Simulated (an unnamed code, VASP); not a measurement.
CsH5: VASP beside the unnamed code

```
Cs H
1.0
     3.95774    0.00000    0.00000
    -1.97887    3.42751    0.00000
     0.00000    0.00000    5.53358
Cs H
1 5
Cartesian
  0.0000 0.0000 0.0000
  1.9789 0.0000 0.0000
  -0.9894 1.7138 0.0000
  0.9894 1.7138 0.0000
  0.0000 0.0000 2.0623
  0.0000 0.0000 3.4713
```

Alike in both runs: task relaxation of cell and atoms; functional PBE; k mesh 6 × 6 × 4; occupations gaussian, width 0.1 eV; no spin polarisation.

|  | VASP | unnamed code |
| --- | --- | --- |
| version | VASP 6.6.1 | unnamed code |
| potentials or method | VASP PAW PBE potentials, release 64 (Cs_sv, H_h), cutoff 910 eV | scalar-relativistic, plane waves, PAW |
| valence electrons in the cell | 14 | 14 |

|  | VASP | unnamed code | unnamed code less VASP |
| --- | --- | --- | --- |
| gap on the k mesh at the Fermi level, each at its own relaxed structure (eV) | none | none | - |
| relaxed volume (Å³/atom) | 29.83 | 33.48 | +3.654 |
| relaxed cell length with the largest relative difference (Å) | 7.185 | 7.787 | +0.6026 |

A gap of «none» marks a metal or a gap that the smearing closes. One of these differences is far larger than is usual between the two programs; its cause wasn't traced.

Spin-orbit coupling is off throughout. Noted on VASP's run: the volume moved by over 15 %.

Cost of the runs:

|  | VASP | unnamed code |
| --- | --- | --- |
| wall time | not given | 72 s |
| run on | 1 core | 1 thread |
| processor | Intel Xeon Platinum 8375C (Ice Lake) | Arm Neoverse N1 |
| launch command | `mpirun -np 1 vasp_std > vasp.out` | `dft run input.yaml --threads 1 --pin off --max-ram 2048MiB --backend cpu --events-out ev --progress --plain --runs-dir out` |

Each time is that of a single run on a host shared with other jobs, which can slow it. The unnamed code's time covers its whole relaxation, of 17 steps. The unnamed code was a development build. These times show the scale of the cost.
